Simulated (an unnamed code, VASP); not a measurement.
MgCd5Se6: VASP beside the unnamed code

```
Mg Cd Se
1.0
     4.03200    0.00000    0.00000
    -2.01600    3.49181    0.00000
     0.00000    0.00000   19.77708
Mg Cd Se
1 5 6
Cartesian
  0.0000 0.0000 0.0000
  0.0000 2.3279 16.5568
  2.0160 1.1639 13.2252
  0.0000 0.0000 9.8885
  0.0000 2.3279 6.5519
  2.0160 1.1639 3.2202
  2.0160 1.1639 18.2373
  0.0000 0.0000 14.8917
  0.0000 2.3279 11.5559
  2.0160 1.1639 8.2212
  0.0000 0.0000 4.8853
  0.0000 2.3279 1.5398
```

Alike in both runs: task relaxation of cell and atoms; functional PBE; k mesh 12 × 12 × 2; occupations gaussian, width 0.1 eV; no spin polarisation.

|  | VASP | unnamed code |
| --- | --- | --- |
| version | VASP 6.6.1 | unnamed code |
| potentials or method | VASP PAW PBE potentials, release 64 (Mg, Cd, Se) | scalar-relativistic, plane waves, PAW |
| plane-wave cutoff (eV) | 600 | 420 |
| valence electrons in the cell | 98 | 206 |

```csv
,VASP,unnamed code,unnamed code less VASP
"gap on the k mesh at the Fermi level, each at its own relaxed structure (eV)",none,none,-
relaxed volume (Å³/atom),23.26,23.18,-0.083
relaxed length of the cell vector where the two differ most in proportion (Å),19.794,19.767,-0.0271
```

A gap of «none» marks a metal or a gap that the smearing closes. VASP's potentials hold 98 valence electrons a cell and the unnamed code's 206, so a difference there can come from the potentials and not from the codes.

How long it took:

|  | VASP | unnamed code |
| --- | --- | --- |
| wall time | not given | 218 s |
| run on | 4 cores (one MPI rank each) | 1 thread |
| processor | virtual AMD Turin | Intel Xeon Platinum 8375C (Ice Lake) |
| launch command | `mpirun -np 4 vasp_std > vasp.out` | `dft run input.yaml --threads 1 --pin off --max-ram 2560MiB --backend cpu --events-out ev --progress --plain --runs-dir out` |

Each run was timed once on a shared host, so it is rough. The unnamed code's time covers its whole relaxation, of 4 steps. The unnamed code was a development build.
